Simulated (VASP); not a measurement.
# Hf7Cl (F-43m) in VASP: single point with PBE

Aim: the single point of Hf7Cl with PBE.

Program: VASP 6.6.1. These are calculated values, not measurements. Logs are shortened: lines on timing, memory, paths and dates and some standing lists are left out, and cuts for length are marked.

**1. The cell of the first run**

Symmetry: F-43m, No. 216, cubic system. Conventional cell: a = 10.352 Å, b = 10.352 Å, c = 10.352 Å, α = 90.00°, β = 90.00°, γ = 90.00°. Hf (site symmetry 3m) has 1 Cl at 2.19 Å and 1 Hf at 2.29 Å within 2.9 Å. Hf (site symmetry -43m) has 4 Hf at 2.29 Å within 3.0 Å. Within 5.6 Å of Hf (site symmetry -43m) lie 22 Hf at 4.28 to 5.18 Å and 4 Cl at 4.48 Å. Hf (site symmetry -43m) has 20 Hf at 4.30 to 4.48 Å and 6 Cl at 5.18 Å within 5.6 Å. Within 2.9 Å of Cl (site symmetry -43m) lie 4 Hf at 2.19 Å.

The cell was generated, and may not be a known phase.

**2. Single point, PBE**

Input file INCAR:

```
SYSTEM = Hf7Cl
  PREC = Accurate
  ENCUT = 500
  EDIFF = 1E-6
  ISMEAR = 0
  SIGMA = 0.2
  LREAL = .False.
  LASPH = .True.
  NELM = 120
  ALGO = Normal
  ISIF = 2
  LWAVE = .False.
  LCHARG = .True.
  GGA = PE
  LELF = .True.
  LVHAR = .True.
  NBANDS = 48
  GGA_COMPAT = .False.
```

Input file KPOINTS:

```
Automatic mesh
0
Gamma
  3 3 3
  0 0 0
```

Input file POSCAR:

```
Hf7Cl
1.0
    0.0000000000      5.1760768033      5.1760768033
    5.1760768033      0.0000000000      5.1760768033
    5.1760768033      5.1760768033      0.0000000000
Hf Cl
7 1
Direct
    0.8777822608      0.8777822608      0.8777822608
    0.8777822608      0.8777822608      0.3666532175
    0.8777822608      0.3666532175      0.8777822608
    0.3666532175      0.8777822608      0.8777822608
    0.7500000000      0.7500000000      0.7500000000
    0.2500000000      0.2500000000      0.2500000000
    0.5000000000      0.5000000000      0.5000000000
    0.0000000000      0.0000000000      0.0000000000
```

Potentials or basis: VASP PAW PBE potentials, release 64 (Hf_pv, Cl).

Launch:

```sh
$ cat potpaw_PBE.64/Hf_pv/POTCAR potpaw_PBE.64/Cl/POTCAR > POTCAR
$ mpirun -np 1 vasp_std > vasp.out
```

OUTCAR:

```text
SYSTEM = Hf7Cl
   PREC = Accurate
   ENCUT = 500
   EDIFF = 1E-6
   ISMEAR = 0
   LREAL = .False.
   LASPH = .True.
   NELM = 120
   ISIF = 2
   GGA = PE

 ion  position               nearest neighbor table
   1  0.878  0.878  0.878-   8 2.19   5 2.29   4 3.58   2 3.58   3 3.58   2 3.74   3 3.74   4 3.74

   2  0.878  0.878  0.367-   8 2.19   5 2.29   4 3.58   1 3.58   3 3.58   1 3.74   3 3.74   4 3.74

   3  0.878  0.367  0.878-   8 2.19   5 2.29   4 3.58   1 3.58   2 3.58   2 3.74   1 3.74   4 3.74

   4  0.367  0.878  0.878-   8 2.19   5 2.29   3 3.58   1 3.58   2 3.58   3 3.74   1 3.74   2 3.74

   5  0.750  0.750  0.750-   1 2.29   2 2.29   3 2.29   4 2.29
   6  0.250  0.250  0.250-
   7  0.500  0.500  0.500-
   8  0.000  0.000  0.000-   2 2.19   3 2.19   4 2.19   1 2.19

  LATTYP: Found a face centered cubic cell.
 ALAT       =    10.3521536066

  Lattice vectors:

 A1 = (   0.0000000000,   5.1760768033,   5.1760768033)
 A2 = (   5.1760768033,   0.0000000000,   5.1760768033)
 A3 = (   5.1760768033,   5.1760768033,   0.0000000000)

Analysis of symmetry for initial positions (statically):
=====================================================================
 Subroutine PRICEL returns:
 Original cell was already a primitive cell.

 Routine SETGRP: Setting up the symmetry group for a
 face centered cubic supercell.

 Subroutine GETGRP returns: Found 24 space group operations
 (whereof 24 operations were pure point group operations)
 out of a pool of 48 trial point group operations.

The static configuration has the point symmetry T_d .

Analysis of symmetry for dynamics (positions and initial velocities):
=====================================================================
 Subroutine PRICEL returns:
 Original cell was already a primitive cell.

 Routine SETGRP: Setting up the symmetry group for a
 face centered cubic supercell.

 Subroutine GETGRP returns: Found 24 space group operations
 (whereof 24 operations were pure point group operations)
 out of a pool of 48 trial point group operations.

The dynamic configuration has the point symmetry T_d .

 Subroutine INISYM returns: Found 24 space group operations
 (whereof 24 operations are pure point group operations),
 and found     1 'primitive' translations

----------------------------------------------------------------------------------------

                                     Primitive cell

  volume of cell :     277.3525

  direct lattice vectors                    reciprocal lattice vectors
     0.000000000  5.176076803  5.176076803    -0.096598258  0.096598258  0.096598258
     5.176076803  0.000000000  5.176076803     0.096598258 -0.096598258  0.096598258
     5.176076803  5.176076803  0.000000000     0.096598258  0.096598258 -0.096598258

  length of vectors
     7.320078015  7.320078015  7.320078015     0.167313090  0.167313090  0.167313090

  position of ions in fractional coordinates (direct lattice)
     0.877782261  0.877782261  0.877782261
     0.877782261  0.877782261  0.366653218
     0.877782261  0.366653218  0.877782261
     0.366653218  0.877782261  0.877782261
     0.750000000  0.750000000  0.750000000
     0.250000000  0.250000000  0.250000000
     0.500000000  0.500000000  0.500000000
     0.000000000  0.000000000  0.000000000

  ion indices of the primitive-cell ions
   primitive index   ion index
                 1           1
                 2           2
                 3           3
                 4           4
                 5           5
                 6           6
                 7           7
                 8           8

----------------------------------------------------------------------------------------

 KPOINTS: Automatic mesh

Automatic generation of k-mesh.
 Grid dimensions read from file:
 generate k-points for:    3    3    3

 Generating k-lattice:

  Cartesian coordinates                     Fractional coordinates (reciprocal lattice)
    -0.032199419  0.032199419  0.032199419     0.333333333  0.000000000  0.000000000
     0.032199419 -0.032199419  0.032199419     0.000000000  0.333333333  0.000000000
     0.032199419  0.032199419 -0.032199419     0.000000000  0.000000000  0.333333333

  Length of vectors
     0.055771030  0.055771030  0.055771030

  Shift w.r.t. Gamma in fractional coordinates (k-lattice)
     0.000000000  0.000000000  0.000000000

 Subroutine IBZKPT returns following result:
 ===========================================

 Found      4 irreducible k-points:

 Following reciprocal coordinates:
            Coordinates               Weight
  0.000000  0.000000  0.000000      1.000000
  0.333333  0.000000  0.000000      8.000000
  0.333333  0.333333  0.000000      6.000000
 -0.333333  0.333333  0.000000     12.000000
   k-points           NKPTS =      4   k-points in BZ     NKDIM =      4   number of bands    NBANDS=     48
   number of dos      NEDOS =    301   number of ions     NIONS =      8
   total plane-waves  NPLWV = 157464
   dimension x,y,z NGX =    54 NGY =   54 NGZ =   54
   dimension x,y,z NGXF=   108 NGYF=  108 NGZF=  108
   ions per type =               7   1
   NGX,Y,Z   is equivalent  to a cutoff of  12.26, 12.26, 12.26 a.u.
   NGXF,Y,Z  is equivalent  to a cutoff of  24.53, 24.53, 24.53 a.u.
 SYSTEM =  Hf7Cl
   PREC   = accura    normal or accurate (medium, high low for compatibility)
   ISTART =      0    job   : 0-new  1-cont  2-samecut
   ICHARG =      2    charge: 1-file 2-atom 10-const
   ISPIN  =      1    spin polarized calculation?
   LNONCOLLINEAR =      F non collinear calculations
   LSORBIT =      F    spin-orbit coupling
   LASPH  =      T    aspherical Exc in radial PAW
   ENCUT  =  500.0 eV  36.75 Ry    6.06 a.u.  13.35 13.35 13.35*2*pi/ulx,y,z
   NELM   =    120;   NELMIN=  2; NELMDL= -5     # of ELM steps
   EDIFF  = 0.1E-05   stopping-criterion for ELM
   LREAL  =      F    real-space projection
   EDIFFG = 0.1E-04   stopping-criterion for IOM
   NSW    =      0    number of steps for IOM
   IBRION =     -1    ionic relax: 0-MD 1-quasi-New 2-CG
   NFREE  =      0    steps in history (QN), initial steepest desc. (CG)
   ISIF   =      2    stress and relaxation
   ISYM   =      2    0-nonsym 1-usesym 2-fastsym
   POTIM  = 0.5000    time-step for ionic-motion
   TEBEG  =    0.0;   TEEND  =   0.0 temperature during run
   PSTRESS=    0.0 pullay stress
   NELECT =      77.0000    total number of electrons
   NUPDOWN=      -1.0000    fix difference up-down
   EMIN   =  10.00;   EMAX   =-10.00  energy-range for DOS
   EFERMI =   0.00;   METHOD = LEGACY
   ISMEAR =     0;   SIGMA  =   0.20  broadening in eV -4-tet -1-fermi 0-gaus
   EFERMI_NEDOS =   21; number of points for ismear=-14 and -15
   IALGO  =     38    algorithm
   IMIX   =      4    mixing-type and parameters
     AMIX     =   0.40;   BMIX     =  1.00
     AMIX_MAG =   1.60;   BMIX_MAG =  1.00
  volume/ion in A,a.u.               =      34.67       233.96
  Fermi-wavevector in a.u.,A,eV,Ry     =   1.067975  2.018180 15.518401  1.140570
  Thomas-Fermi vector in A             =   2.203608
   LORBIT       =      0    0 simple, 1 ext, 2 COOP (PROOUT), +10 PAW based schemes
   GGA     = PE    functional components
   LHFCALC =     F    Hartree Fock is set to
   AEXX    =    0.0000 exact exchange contribution
   IVDW    =     0    specifies the selected vdW correction
   LEPSILON=     F    determine dielectric tensor
   LRPA    =     F    only Hartree local field effects (RPA)
 non-spin polarized calculation
 Gauss-broadening in eV      SIGMA  =   0.20
  energy-cutoff  :      500.00
  volume of cell :      277.35
 maximum number of plane-waves:      7119
 NGX is ok and might be reduce to    54

 number of electron      77.0000007 magnetization

 Free energy of the ion-electron system (eV)
  ---------------------------------------------------
  ext. energy  EPLUGINS =         0.00000000
  ---------------------------------------------------
  free energy    TOTEN  =       -49.64119051 eV

  energy without entropy =      -49.40541170  energy(sigma->0) =      -49.52330111

 E-fermi :   1.9620     XC(G=0):  -8.9256

 val. band max:        1.9515362663   @ k =   0.3333   0.3333   0.0000
 cond. band min:       2.1051658000   @ k =   0.3333   0.0000   0.0000
 fundamental gap:      0.1536295337
 Fermi energy:         1.9619762977

 k-point     1 :       0.0000    0.0000    0.0000
  band No.  band energies     occupation
      1     -30.9549      2.00000
      2     -30.9549      2.00000
      3     -30.9549      2.00000
      4     -30.8131      2.00000
      5     -30.8131      2.00000
      6     -30.8131      2.00000
[... 40 lines left out ...]
     47       3.9271      0.00000
     48       4.1066      0.00000

 k-point     2 :       0.3333    0.0000    0.0000
  band No.  band energies     occupation
      1     -30.9549      2.00000
      2     -30.9549      2.00000
      3     -30.9548      2.00000
      4     -30.8131      2.00000
      5     -30.8131      2.00000
      6     -30.8131      2.00000
[... 40 lines left out ...]
     47       3.2672      0.00000
     48       3.3216      0.00000

 k-point     3 :       0.3333    0.3333    0.0000
  band No.  band energies     occupation
      1     -30.9549      2.00000
      2     -30.9549      2.00000
      3     -30.9548      2.00000
      4     -30.8131      2.00000
      5     -30.8131      2.00000
      6     -30.8131      2.00000
[... 40 lines left out ...]
     47       3.1835      0.00000
     48       3.3238      0.00000

 k-point     4 :      -0.3333    0.3333    0.0000
  band No.  band energies     occupation
      1     -30.9549      2.00000
      2     -30.9549      2.00000
      3     -30.9548      2.00000
      4     -30.8131      2.00000
      5     -30.8131      2.00000
      6     -30.8131      2.00000
[... 40 lines left out ...]
     47       3.3159      0.00000
     48       3.4080      0.00000

------------------------ aborting loop because EDIFF is reached ----------------------------------------

  FORCE on cell =-STRESS in cart. coord.  units (eV):
  Direction    XX          YY          ZZ          XY          YZ          ZX
  --------------------------------------------------------------------------------------
  -------------------------------------------------------------------------------------
  Total        0.1079274      0.1079274      0.1079274     -0.0000000      0.0000000     -0.0000000
  in kB        0.6234624      0.6234624      0.6234624     -0.0000000      0.0000000     -0.0000000
  external PRESSURE =       0.6234624 kB  Pullay stress =       0.0000000 kB

 VOLUME and BASIS-vectors are now :
 -----------------------------------------------------------------------------
  energy-cutoff  :      500.00
  volume of cell :      277.35
      direct lattice vectors                 reciprocal lattice vectors
     0.000000000  5.176076803  5.176076803    -0.096598258  0.096598258  0.096598258
     5.176076803  0.000000000  5.176076803     0.096598258 -0.096598258  0.096598258
     5.176076803  5.176076803  0.000000000     0.096598258  0.096598258 -0.096598258

 POSITION                                       TOTAL-FORCE (eV/Angst)
 -----------------------------------------------------------------------------------
      9.08694      9.08694      9.08694        -0.069543     -0.069543     -0.069543
      6.44129      6.44129      9.08694         0.069543      0.069543     -0.069543
      6.44129      9.08694      6.44129         0.069543     -0.069543      0.069543
      9.08694      6.44129      6.44129        -0.069543      0.069543      0.069543
      7.76412      7.76412      7.76412         0.000000      0.000000      0.000000
      2.58804      2.58804      2.58804         0.000000      0.000000      0.000000
      5.17608      5.17608      5.17608         0.000000      0.000000      0.000000
      0.00000      0.00000      0.00000         0.000000      0.000000      0.000000
 -----------------------------------------------------------------------------------
    total drift:                                0.000000      0.000000      0.000000

  FREE ENERGIE OF THE ION-ELECTRON SYSTEM (eV)
  ---------------------------------------------------
  free  energy   TOTEN  =       -49.6411905139 eV

  energy  without entropy=      -49.4054116994  energy(sigma->0) =      -49.52330111
```

It took 3.2 min on 1 thread of Intel Xeon (Emerald Rapids), shared host; peak memory 0.41 GiB.

Results:

* Free energy: -49.6412 eV
* Pressure: 0.1 GPa
* Largest force: 0.120 eV/Å
* Band gap on the k mesh: zero (an odd number of electrons rules out a gap without spin polarisation)

Forces in eV/Å, atoms in the order of the input:
```
Hf  -0.070 -0.070 -0.070
Hf   0.070  0.070 -0.070
Hf   0.070 -0.070  0.070
Hf  -0.070  0.070  0.070
Hf   0.000  0.000  0.000
Hf   0.000  0.000  0.000
Hf   0.000  0.000  0.000
Cl   0.000  0.000  0.000
```

Caveat: spin-orbit coupling is left out, which moves the levels of the heavy elements.

The gap in the log of VASP goes by the Fermi energy; the results here count the filled bands.